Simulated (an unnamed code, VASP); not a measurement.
ZrO2 in VASP and in the unnamed code

```xyz
6
Lattice="3.6010 0.0000 0.0000 0.0000 3.6010 0.0000 0.0000 0.0000 5.1226" Properties=species:S:1:pos:R:3 pbc="T T T"
Zr    0.0000    0.0000    0.0000
Zr    1.8005    1.8005    2.5613
O     0.0000    1.8005    1.5193
O     0.0000    1.8005    4.0806
O     1.8005    0.0000    3.6033
O     1.8005    0.0000    1.0420
```

Change from the starting cell: uniaxial_z strain -2.0%.

Alike in both runs: task single point; functional HSE06; k mesh 4 × 4 × 4; no spin polarisation.

```csv
,VASP,unnamed code
version,VASP 6.6.1,unnamed code
potentials or method,"VASP PAW PBE potentials, release 64 (Zr_sv, O)","plane waves, PAW"
plane-wave cutoff (eV),520,420
occupations,"gaussian, width 0.01 eV",fixed
valence electrons in the cell,48,48
```

VASP gave:

- gap on the k mesh at the Fermi level (eV): 5.56
- pressure (GPa): 0.9
- traceless stress, the component that is largest in VASP (GPa): 3.54
- rms of the force components (eV/Å): 0.001

Q: Estimate the unnamed code's values.

A: gap on the k mesh at the Fermi level (eV): 5.57; pressure (GPa): 0.4; traceless stress, the component that is largest in VASP (GPa): 3.63; rms of the force components (eV/Å): 0.010.

Atom by atom the forces differ by 0.010 eV/Å (rms over components). The unnamed code's warnings: stress exchange threshold loose, stress scf threshold loose.

The k mesh is coarse, so the values compare programs but aren't converged.

Time and hardware:

- unnamed code: 53 s of wall time on 1 NVIDIA H100 GPU, with 2 threads of an AMD EPYC 7R13 (Zen 3).

Each time is that of a single run on a shared host, so it is rough. A time includes anything else that the run computed. The unnamed code was a development build.
